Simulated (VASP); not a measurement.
# NaAl2O3: single point with PBE

NaAl2O3:

```
Na Al O
1.0
     3.48627    0.00000    0.00000
     0.00000    6.97255    0.00000
     0.00000    0.00000    7.69687
Na Al O
2 4 6
Direct
  0.50000 0.25000 0.52698
  0.50000 0.75000 0.52698
  0.50000 0.25000 0.03931
  0.50000 0.75000 0.03931
  0.00000 0.00000 0.83218
  0.00000 0.50000 0.83218
  0.00000 0.00000 0.61308
  0.00000 0.50000 0.61308
  0.00000 0.25000 0.94214
  0.00000 0.75000 0.94214
  0.50000 0.00000 0.94214
  0.50000 0.50000 0.94214
```

| Property | Result |
| --- | --- |
| Program | VASP 6.6.1 |
| Task | single point |
| Functional | PBE |
| Potentials or basis | VASP PAW PBE potentials, release 64 (Na_pv, Al, O) |
| Cutoff | 600 eV |
| k mesh | 6 × 4 × 4 |
| Occupations | gaussian, width 0.2 eV |
| Spin | no spin polarisation |

```yaml
Pressure: -0.1 GPa
Largest_force: 0.079 eV/Å
Band_gap_on_the_k_mesh: zero (bands 31 and 32 overlap by 1.17 eV)
```

Forces in eV/Å, atoms in the order of the input:
```
Na   0.000  0.000 -0.006
Na   0.000  0.000 -0.006
Al   0.000  0.000  0.015
Al   0.000  0.000  0.015
Al   0.000  0.000  0.079
Al   0.000  0.000  0.079
O    0.000  0.000 -0.067
O    0.000  0.000 -0.067
O    0.000  0.000 -0.002
O    0.000  0.000 -0.002
O    0.000  0.000 -0.019
O    0.000  0.000 -0.019
```

Stress tensor (GPa, compression positive):
```
-0.09  0.00  0.00
 0.00 -0.20  0.00
 0.00  0.00  0.00
```

Levels at points of the mesh, in eV from the Fermi level:
```
           k point  band 29  band 30  band 31  band 32  band 33  band 34
(0.00, 0.00, 0.00)    -1.33    -1.33    -1.24     0.30     2.67     3.22
(0.50, 0.00, 0.00)    -2.19    -1.24     0.30     0.72     2.67     4.68
(0.00, 0.50, 0.00)    -1.28    -1.28    -0.67    -0.67     3.94     3.94
(0.50, 0.50, 0.00)    -1.76    -1.76     0.50     0.50     3.32     3.32
(0.00, 0.00, 0.50)    -1.33    -1.24    -0.97     0.18     2.08     2.85
(0.50, 0.00, 0.50)    -2.17    -1.24     0.18     0.68     2.85     4.48
(0.00, 0.50, 0.50)    -1.28    -1.28    -0.51    -0.51     3.33     3.33
(0.50, 0.50, 0.50)    -1.75    -1.75     0.43     0.43     3.29     3.29
```

Wall time 6.6 min on 1 thread of Oxide Virtual Turin-like Processor (shared host), peak memory 0.43 GiB.
